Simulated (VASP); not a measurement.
# CdTe (Cmcm) in VASP: notebook, part 2 of 2

VASP 6.6.1. The steps go on from the part before.

### 3 Single point, PBEsol (equal xx and yy strain of +1 %)

INCAR

```
SYSTEM = CdTe
PREC = Accurate ; ENCUT = 520
EDIFF = 1E-6 ; ISMEAR = -1
SIGMA = 0.05 ; LREAL = .False.
LASPH = .True. ; NELM = 100
ALGO = Normal ; ISIF = 2
LWAVE = .False. ; LCHARG = .False.
GGA = PS ; NBANDS = 26
```

KPOINTS

```
Automatic mesh
0
Gamma
  9 9 6
  0 0 0
```

POSCAR

```
CdTe
1.0
    3.0959439100     -3.1255550900      0.0000000000
    3.0959439100      3.1255550900      0.0000000000
    0.0000000000      0.0000000000      6.0906520000
Cd Te
2 2
Direct
    0.2770300000      0.7229700000      0.7500000000
    0.7229700000      0.2770300000      0.2500000000
    0.7661370000      0.2338630000      0.7500000000
    0.2338630000      0.7661370000      0.2500000000
```

Potentials or basis: VASP PAW PBE potentials, release 64 (Cd, Te).

The run is started by

```console
> cat potpaw_PBE.64/Cd/POTCAR potpaw_PBE.64/Te/POTCAR > POTCAR
> mpirun -np 1 vasp_std > vasp.out
```

OUTCAR:

```text
SYSTEM = CdTe
   PREC = Accurate
   ENCUT = 520
   EDIFF = 1E-6
   ISMEAR = -1
   LREAL = .False.
   LASPH = .True.
   NELM = 100
   ISIF = 2
   GGA = PS

 ion  position               nearest neighbor table
   1  0.277  0.723  0.750-   4 3.06   4 3.06   3 3.06   3 3.10   3 3.10   3 3.19
   2  0.723  0.277  0.250-   3 3.06   3 3.06   4 3.06   4 3.10   4 3.10   4 3.19
   3  0.766  0.234  0.750-   2 3.06   2 3.06   1 3.06   1 3.10   1 3.10   1 3.19
   4  0.234  0.766  0.250-   1 3.06   1 3.06   2 3.06   2 3.10   2 3.10   2 3.19

  LATTYP: Found a base centered orthorhombic cell.
 ALAT       =     6.1918878200
[... 899 lines left out ...]
  -------------------------------------------------------------------------------------
  Total       -2.9596833     -2.9270944     -2.4439962      0.0000000      0.0000000      0.0000000
  in kB      -40.2292369    -39.7862761    -33.2198057      0.0000000      0.0000000      0.0000000
  external PRESSURE =     -37.7451062 kB  Pullay stress =       0.0000000 kB

 VOLUME and BASIS-vectors are now :
 -----------------------------------------------------------------------------
  energy-cutoff  :      520.00
  volume of cell :      117.87
      direct lattice vectors                 reciprocal lattice vectors
     3.095943910 -3.125555090  0.000000000     0.161501634 -0.159971584  0.000000000
     3.095943910  3.125555090  0.000000000     0.161501634  0.159971584  0.000000000
     0.000000000  0.000000000  6.090652000     0.000000000  0.000000000  0.164186035

 POSITION                                       TOTAL-FORCE (eV/Angst)
 -----------------------------------------------------------------------------------
      3.09594      1.39381      4.56799         0.000000      0.016049      0.000000
      3.09594     -1.39381      1.52266         0.000000     -0.016049      0.000000
      3.09594     -1.66365      4.56799         0.000000      0.070873     -0.000000
      3.09594      1.66365      1.52266         0.000000     -0.070873     -0.000000
 -----------------------------------------------------------------------------------
    total drift:                               -0.000000     -0.000000      0.000000

  FREE ENERGIE OF THE ION-ELECTRON SYSTEM (eV)
  ---------------------------------------------------
  free  energy   TOTEN  =       -10.3585171670 eV

  energy  without entropy=      -10.3401465813  energy(sigma->0) =      -10.34933187
```

stdout:

```text
POSCAR found type information on POSCAR CdTe
 POSCAR found :  2 types and       4 ions
 scaLAPACK will be used
 -----------------------------------------------------------------------------
|                                                                             |
|                                                                             |
|     You enforced a specific xc type in the INCAR file but a different       |
|     I HOPE YOU KNOW WHAT YOU ARE DOING!                                     |
|                                                                             |
 -----------------------------------------------------------------------------

 LDA part: xc-table for (Slater+PW92), standard interpolation
 POSCAR, INCAR and KPOINTS ok, starting setup
 FFT: planning ... GRIDC
 FFT: planning ... GRID_SOFT
 FFT: planning ... GRID
 WAVECAR not read
 entering main loop
```

Wall time 2.2 min (1 thread of Intel Xeon 6975P-C (Granite Rapids), shared host); peak memory 0.43 GiB.

Results:

```yaml
Free_energy: -10.3585 eV
Pressure: -3.8 GPa
Largest_force: 0.071 eV/Å
Band_gap_on_the_k_mesh: zero (bands 18 and 19 overlap by 1.19 eV)
```

Forces on the atoms (eV/Å):
```
Cd   0.000  0.016  0.000
Cd   0.000 -0.016  0.000
Te   0.000  0.071  0.000
Te   0.000 -0.071  0.000
```

Levels at points of the mesh, in eV from the Fermi level:
| k point | band 15 | band 16 | band 17 | band 18 | band 19 | band 20 | band 21 | band 22 |
| --- | --- | --- | --- | --- | --- | --- | --- | --- |
| (0.00, 0.00, 0.00) | -1.96 | -1.33 | -0.43 | -0.40 | -0.30 | 0.12 | 4.21 | 6.88 |
| (0.00, 0.00, 0.50) | -1.24 | -1.24 | -1.20 | -1.20 | 1.66 | 1.66 | 5.03 | 5.03 |

Caveat: the cell differs from its parent crystal (equal xx and yy strain of +1 %); the cell stands under tension; the PAW data sets were made with another functional, which shifts forces and pressure a little; spin-orbit coupling is left out, which moves the levels of the heavy elements.

### 4 Single point, PBEsol (equal xx and yy strain of +3 %)

INCAR

```
SYSTEM = CdTe
PREC = Accurate ; ENCUT = 520
EDIFF = 1E-6 ; ISMEAR = -1
SIGMA = 0.05 ; LREAL = .FALSE.
LASPH = .TRUE. ; NELM = 80
ALGO = Normal ; ISIF = 2
LWAVE = .FALSE. ; LCHARG = .FALSE.
GGA = PS ; NBANDS = 26
```

KPOINTS

```
Automatic mesh
0
G
  9 9 6
  0 0 0
```

Edit POSCAR of step 3 so:

```diff
@@ -2,4 +2,4 @@
 1.0
-    3.0959439100     -3.1255550900      0.0000000000
-    3.0959439100      3.1255550900      0.0000000000
+    3.1572497300     -3.1874472700      0.0000000000
+    3.1572497300      3.1874472700      0.0000000000
     0.0000000000      0.0000000000      6.0906520000
```

The run is started by

```console
> cat potpaw_PBE.64/Cd/POTCAR potpaw_PBE.64/Te/POTCAR > POTCAR
> mpirun -np 1 vasp_std > vasp.out
```

Wall time 2.2 min (1 thread of Intel Xeon 6975P-C (Granite Rapids), shared host); peak memory 0.43 GiB.

It converged, with:

- Free energy: -10.2207 eV
- Pressure: -5.0 GPa
- Largest force: 0.100 eV/Å
- Band gap on the k mesh: zero (bands 18 and 19 overlap by 1.12 eV)

Forces on the atoms (eV/Å):
```
Cd   0.000 -0.016  0.000
Cd   0.000  0.016  0.000
Te   0.000  0.100  0.000
Te   0.000 -0.100  0.000
```

Stress tensor (GPa, compression positive):
```
-5.38  0.00  0.00
 0.00 -5.22  0.00
 0.00  0.00 -4.26
```

Levels at points of the mesh, in eV from the Fermi level:
| k point | band 15 | band 16 | band 17 | band 18 | band 19 | band 20 | band 21 | band 22 |
| --- | --- | --- | --- | --- | --- | --- | --- | --- |
| (0.00, 0.00, 0.00) | -1.88 | -1.35 | -0.48 | -0.32 | -0.23 | -0.03 | 4.23 | 6.83 |
| (0.00, 0.00, 0.50) | -1.16 | -1.16 | -1.11 | -1.11 | 1.78 | 1.78 | 5.07 | 5.07 |

Caveat: the cell differs from its parent crystal (equal xx and yy strain of +3 %); the cell stands under tension; the PAW data sets were made with another functional, which shifts forces and pressure a little; spin-orbit coupling is left out, which moves the levels of the heavy elements.

### 5 Overview

| cell | gap on the mesh (eV) | pressure (GPa) | largest force (eV/Å) |
| --- | --- | --- | --- |
| a = 4.269, b = 4.269, c = 6.091 Å, angles 90.0, 90.0, 90.5°, 4 atoms | none | -1.2 | 0.08 |
| a = 4.399, b = 4.399, c = 6.091 Å, angles 90.0, 90.0, 90.5°, 4 atoms | none | -3.8 | 0.07 |
| a = 4.486, b = 4.486, c = 6.091 Å, angles 90.0, 90.0, 90.5°, 4 atoms | none | -5.0 | 0.10 |

Alike in all rows: task single point; level PBEsol; potentials or basis VASP PAW PBE potentials, release 64 (Cd, Te); no spin polarisation; k mesh 9 × 9 × 6; cutoff (eV) 520; smearing fermi-dirac 0.05 eV.

Caveats: the PAW data sets were made with another functional, which shifts forces and pressure a little; spin-orbit coupling is left out, which moves the levels of the heavy elements; the cell stands under tension (at least some runs).

Total energies depend on the potentials used, so only differences within one code and one set of settings carry meaning.
